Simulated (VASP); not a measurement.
# Al (Fm-3m) in VASP: a series of runs

The runs below take Al through elastic constants, with PBEsol.

Program: VASP 6.6.1. These are calculated values, not measurements. Logs are shortened: lines on timing, memory, paths and dates and some standing lists are left out, and cuts for length are marked.

## (1) The cell of the first run

Symmetry: Fm-3m, No. 225, cubic system. The conventional cell has a = 3.918 Å, b = 3.918 Å, c = 3.918 Å, α = 90.00°, β = 90.00°, γ = 90.00°. Al (site symmetry m-3m) has 12 Al at 2.77 Å within 3.7 Å.

## (2) Elastic constants, PBEsol

File INCAR:

```
PREC = Accurate
ENCUT = 600
EDIFF = 1E-8
ISMEAR = -1
SIGMA = 0.05
LREAL = F
LASPH = T
NELM = 100
ALGO = Normal
ISIF = 3
LWAVE = F
LCHARG = T
GGA = PS
IBRION = 6
NFREE = 2
POTIM = 0.015
NSW = 1
```

File KPOINTS:

```
Automatic mesh
0
Gamma
  24 24 24
```

File POSCAR:

```
Al
1.0
    0.0000000000      1.9588461796      1.9588461796
    1.9588461796      0.0000000000      1.9588461796
    1.9588461796      1.9588461796      0.0000000000
Al
1
Direct
    0.0000000000      0.0000000000      0.0000000000
```

Potentials or basis: VASP PAW PBE potentials, release 64 (Al).

On the command line:

```bash
cat potpaw_PBE.64/Al/POTCAR > POTCAR
mpirun -np 1 vasp_std > vasp.out
```

OUTCAR:

```text
PREC = Accurate
   ENCUT = 600
   EDIFF = 1E-8
   ISMEAR = -1
   LREAL = F
   LASPH = T
   NELM = 100
   ISIF = 3
   GGA = PS
   IBRION = 6
   NFREE = 2
   POTIM = 0.015
   NSW = 1

 ion  position               nearest neighbor table
   1  0.000  0.000  0.000-

  LATTYP: Found a face centered cubic cell.
 ALAT       =     3.9176923592

  Lattice vectors:

 A1 = (   0.0000000000,   1.9588461796,   1.9588461796)
 A2 = (   1.9588461796,   0.0000000000,   1.9588461796)
 A3 = (   1.9588461796,   1.9588461796,   0.0000000000)

Analysis of symmetry for initial positions (statically):
=====================================================================
 Subroutine PRICEL returns:
 Original cell was already a primitive cell.

 Routine SETGRP: Setting up the symmetry group for a
 face centered cubic supercell.

 Subroutine GETGRP returns: Found 48 space group operations
 (whereof 48 operations were pure point group operations)
 out of a pool of 48 trial point group operations.

The static configuration has the point symmetry O_h .

Analysis of symmetry for dynamics (positions and initial velocities):
=====================================================================
 Subroutine PRICEL returns:
 Original cell was already a primitive cell.

 Routine SETGRP: Setting up the symmetry group for a
 face centered cubic supercell.

 Subroutine GETGRP returns: Found 48 space group operations
 (whereof 48 operations were pure point group operations)
 out of a pool of 48 trial point group operations.

The dynamic configuration has the point symmetry O_h .

 Subroutine INISYM returns: Found 48 space group operations
 (whereof 48 operations are pure point group operations),
 and found     1 'primitive' translations

----------------------------------------------------------------------------------------

                                     Primitive cell

  volume of cell :      15.0325

  direct lattice vectors                    reciprocal lattice vectors
     0.000000000  1.958846180  1.958846180    -0.255252304  0.255252304  0.255252304
     1.958846180  0.000000000  1.958846180     0.255252304 -0.255252304  0.255252304
     1.958846180  1.958846180  0.000000000     0.255252304  0.255252304 -0.255252304

  length of vectors
     2.770226834  2.770226834  2.770226834     0.442109959  0.442109959  0.442109959

  position of ions in fractional coordinates (direct lattice)
     0.000000000  0.000000000  0.000000000

  ion indices of the primitive-cell ions
   primitive index   ion index
                 1           1

----------------------------------------------------------------------------------------

 KPOINTS: Automatic mesh

Automatic generation of k-mesh.
 Grid dimensions read from file:
 generate k-points for:   24   24   24

 Generating k-lattice:

  Cartesian coordinates                     Fractional coordinates (reciprocal lattice)
    -0.010635513  0.010635513  0.010635513     0.041666667  0.000000000  0.000000000
     0.010635513 -0.010635513  0.010635513     0.000000000  0.041666667  0.000000000
     0.010635513  0.010635513 -0.010635513     0.000000000  0.000000000  0.041666667

  Length of vectors
     0.018421248  0.018421248  0.018421248

  Shift w.r.t. Gamma in fractional coordinates (k-lattice)
     0.000000000  0.000000000  0.000000000

[... 88 lines left out ...]

--------------------------------------- Ionic step        1  -------------------------------------------

 number of electron       3.0000000 magnetization

 Free energy of the ion-electron system (eV)
  ---------------------------------------------------
  ext. energy  EPLUGINS =         0.00000000
  ---------------------------------------------------
  free energy    TOTEN  =        -4.06882352 eV

  energy without entropy =       -4.06571733  energy(sigma->0) =       -4.06727042

------------------------ aborting loop because EDIFF is reached ----------------------------------------

  FORCE on cell =-STRESS in cart. coord.  units (eV):
  Direction    XX          YY          ZZ          XY          YZ          ZX
  --------------------------------------------------------------------------------------
  -------------------------------------------------------------------------------------
  Total        0.6663525      0.6663525      0.6663525      0.0000000     -0.0000000     -0.0000000
  in kB       71.0204778     71.0204778     71.0204778      0.0000000     -0.0000000     -0.0000000
  external PRESSURE =      71.0204778 kB  Pullay stress =       0.0000000 kB
[... 86 lines left out ...]
  FREE ENERGIE OF THE ION-ELECTRON SYSTEM (eV)
  ---------------------------------------------------
  free  energy   TOTEN  =        -4.0570144668 eV

  energy  without entropy=       -4.0539147579  energy(sigma->0) =       -4.05546461

[... ionic steps 4 to 12 ...]

--------------------------------------- Ionic step       13  -------------------------------------------

 number of electron       3.0000000 magnetization

------------------------ aborting loop because EDIFF is reached ----------------------------------------
[... 65 lines left out ...]
--------------------------------------- Ionic step       15  -------------------------------------------

 number of electron       3.0000000 magnetization

 Free energy of the ion-electron system (eV)
  ---------------------------------------------------
  ext. energy  EPLUGINS =         0.00000000
  ---------------------------------------------------
  free energy    TOTEN  =        -4.06882353 eV

  energy without entropy =       -4.06571734  energy(sigma->0) =       -4.06727044

 E-fermi :   8.9725     XC(G=0): -10.6015

 val. band max:        8.9698115207   @ k =  -0.2500   0.2917   0.1250
 cond. band min:       9.0069244092   @ k =  -0.3750   0.4167   0.0417
 fundamental gap:      0.0371128885
 Fermi energy:         8.9724687502

 k-point     1 :       0.0000    0.0000    0.0000
  band No.  band energies     occupation
      1      -2.8345      2.00000
      2      22.0746      0.00000
      3      22.0746      0.00000
      4      22.0746      0.00000
      5      24.3003      0.00000
[... 177 lines left out ...]
 k-point    24 :       0.4583    0.0417    0.0000
  band No.  band energies     occupation
      1       2.7900      2.00000
      2       5.8789      2.00000
      3      19.8213      0.00000
      4      20.2603      0.00000
      5      21.2436      0.00000

 [... further k-points ...]

------------------------ aborting loop because EDIFF is reached ----------------------------------------

  FORCE on cell =-STRESS in cart. coord.  units (eV):
  Direction    XX          YY          ZZ          XY          YZ          ZX
  --------------------------------------------------------------------------------------
  -------------------------------------------------------------------------------------
  Total        0.6663517      0.6663517      0.6663517     -0.0000000     -0.0000000     -0.0000000
  in kB       71.0203983     71.0203983     71.0203983     -0.0000000     -0.0000000     -0.0000000
  external PRESSURE =      71.0203983 kB  Pullay stress =       0.0000000 kB
[... 16 lines left out ...]
  FREE ENERGIE OF THE ION-ELECTRON SYSTEM (eV)
  ---------------------------------------------------
  free  energy   TOTEN  =        -4.0688235314 eV

  energy  without entropy=       -4.0657173411  energy(sigma->0) =       -4.06727044

 INTERNAL STRAIN TENSORS FROM STRAINED CELLS
 ============================================

 INTERNAL STRAIN TENSOR FOR ION    1 for displacements in x,y,z  (eV/Angst):
          X           Y           Z          XY          YZ          ZX
  --------------------------------------------------------------------------------
  x     0.00000    -0.00000     0.00000    -0.00000     0.00000    -0.00000
  y     0.00000    -0.00000     0.00000     0.00000    -0.00000     0.00000
  z    -0.00000     0.00000     0.00000     0.00000     0.00000     0.00000

 INTERNAL STRAIN TENSORS FROM DISPLACED ATOMS
 ============================================

 INTERNAL STRAIN TENSOR FOR ION    1 for displacements in x,y,z  (eV/Angst):
          X           Y           Z          XY          YZ          ZX
  --------------------------------------------------------------------------------
  x     0.00000     0.00000     0.00000     0.00000     0.00000     0.00000
  y     0.00000     0.00000     0.00000     0.00000     0.00000     0.00000
  z     0.00000     0.00000     0.00000     0.00000     0.00000     0.00000

 Eigenvectors and eigenvalues of the dynamical matrix
 ----------------------------------------------------

   1 f  =    0.000000 THz     0.000000 2PiTHz    0.000000 cm-1     0.000000 meV
             X         Y         Z           dx          dy          dz
      0.000000  0.000000  0.000000     0.656781   -0.754082    0.000000

   2 f  =    0.000000 THz     0.000000 2PiTHz    0.000000 cm-1     0.000000 meV
             X         Y         Z           dx          dy          dz
      0.000000  0.000000  0.000000    -0.754082   -0.656781    0.000000

   3 f  =    0.000000 THz     0.000000 2PiTHz    0.000000 cm-1     0.000000 meV
             X         Y         Z           dx          dy          dz
      0.000000  0.000000  0.000000     0.000000    0.000000    1.000000

--------------------------------------------------------------------------------------------------------

 ELASTIC MODULI CONTR FROM IONIC RELAXATION (kBar)
 Direction    XX          YY          ZZ          XY          YZ          ZX
 --------------------------------------------------------------------------------
 XX           0.0000      0.0000      0.0000      0.0000      0.0000      0.0000
 YY           0.0000      0.0000      0.0000      0.0000      0.0000      0.0000
 ZZ           0.0000      0.0000      0.0000      0.0000      0.0000      0.0000
 XY           0.0000      0.0000      0.0000      0.0000      0.0000      0.0000
 YZ           0.0000      0.0000      0.0000      0.0000      0.0000      0.0000
 ZX           0.0000      0.0000      0.0000      0.0000      0.0000      0.0000
 --------------------------------------------------------------------------------

 TOTAL ELASTIC MODULI (kBar)
 Direction    XX          YY          ZZ          XY          YZ          ZX
 --------------------------------------------------------------------------------
 XX        1511.4262    843.2217    843.2217      0.0000      0.0000      0.0000
 YY         843.2217   1511.4262    843.2217      0.0000      0.0000     -0.0000
 ZZ         843.2217    843.2217   1511.4262      0.0000      0.0000     -0.0000
 XY           0.0000      0.0000      0.0000    425.3218     -0.0000      0.0000
 YZ           0.0000      0.0000      0.0000     -0.0000    425.3218      0.0000
 ZX           0.0000     -0.0000     -0.0000      0.0000      0.0000    425.3218
 --------------------------------------------------------------------------------
```

Wall time 29 min (1 thread of Oxide Virtual Turin-like, shared host); peak memory 0.63 GiB.

What came out:

| Item | Value |
| --- | --- |
| Elastic constants C11, C12, C44 | 158, 91, 43 GPa |
| Voigt bulk modulus | 114 GPa |

Elastic tensor in Voigt notation (GPa, in the Cartesian axes of the cell as first typed):
```
158  91  91   0   0   0
 91 158  91   0   0   0
 91  91 158   0   0   0
  0   0   0  43   0   0
  0   0   0   0  43   0
  0   0   0   0   0  43
```

Clamped-ion elastic tensor (GPa):
```
158  91  91   0   0   0
 91 158  91   0   0   0
 91  91 158   0   0   0
  0   0   0  43   0   0
  0   0   0   0  43   0
  0   0   0   0   0  43
```

Pressure term: the cell is under a pressure of 7.1 GPa, the mean of the first three numbers on OUTCAR's first "in kB" line. By convention, VASP's IBRION = 6 tables give the curvature of the energy in logarithmic strain, while the moduli and stability follow from the slopes of stress against strain. In a stressed cell the two differ by the pressure in the nine constants of the upper-left block (C11, C12, …, C33). So 7.1 GPa was added to those nine, and the others, such as C44, are unchanged. That makes C11 158 GPa in place of 151, and the Voigt bulk modulus 114 GPa in place of 107. The table in the OUTCAR excerpt is as VASP printed it.

Caveat: the cell is under stress, which shifts elastic constants; the PAW data sets were made with another functional, which shifts forces and pressure a little.

## (3) Elastic constants, PBEsol

This run uses another cell than the first one, of 15.47 Å³/atom.

File INCAR:

```
SYSTEM = Al
PREC     = Accurate       ! precision mode
ENCUT    = 600            ! plane-wave cutoff, eV
EDIFF    = 1E-8           ! SCF threshold, eV
ISMEAR   = -1             ! smearing method
SIGMA    = 0.05           ! smearing width, eV
LREAL    = .False.        ! projectors in reciprocal space
LASPH    = .True.         ! aspherical terms in the spheres
NELM     = 100            ! most SCF steps
ALGO     = Normal         ! electronic algorithm
ISIF     = 3              ! what is computed and relaxed
LWAVE    = .False.        ! write WAVECAR
LCHARG   = .False.        ! write CHGCAR
GGA      = PS             ! functional
IBRION   = 6              ! ionic algorithm
NFREE    = 2            
POTIM    = 0.015          ! step
NSW      = 1              ! ionic steps
```

File KPOINTS:

```
Automatic mesh
0
Gamma
  24 24 24
  0 0 0
```

File POSCAR:

```
Al
1.0
    0.0000000000      1.9776970986      1.9776970986
    1.9776970986      0.0000000000      1.9776970986
    1.9776970986      1.9776970986      0.0000000000
Al
1
Direct
    0.0000000000      0.0000000000      0.0000000000
```

Potentials or basis: VASP PAW PBE potentials, release 64 (Al).

On the command line:

```bash
cat potpaw_PBE.64/Al/POTCAR > POTCAR
mpirun -np 1 vasp_std > vasp.out
```

It took 32 min on 1 thread of Oxide Virtual Turin-like, shared host; peak memory 0.65 GiB.

Results (log left out):

* Elastic constants C11, C12, C44: 135, 84, 32 GPa
* Voigt bulk modulus: 101 GPa

Elastic tensor in Voigt notation (GPa, in the Cartesian axes of the cell as first typed):
```
135  84  84   0   0   0
 84 135  84   0   0   0
 84  84 135   0   0   0
  0   0   0  32   0   0
  0   0   0   0  32   0
  0   0   0   0   0  32
```

Clamped-ion elastic tensor (GPa):
```
135  84  84   0   0   0
 84 135  84   0   0   0
 84  84 135   0   0   0
  0   0   0  32   0   0
  0   0   0   0  32   0
  0   0   0   0   0  32
```

Pressure term: here the cell is under a pressure of 4.0 GPa, so 4.0 GPa was added to the nine constants of the upper-left block (C11, C12, …, C33). That makes C11 135 GPa in place of 130, and the Voigt bulk modulus 101 GPa in place of 97.

Caveat: the cell is under stress, which shifts elastic constants; the PAW data sets were made with another functional, which shifts forces and pressure a little.
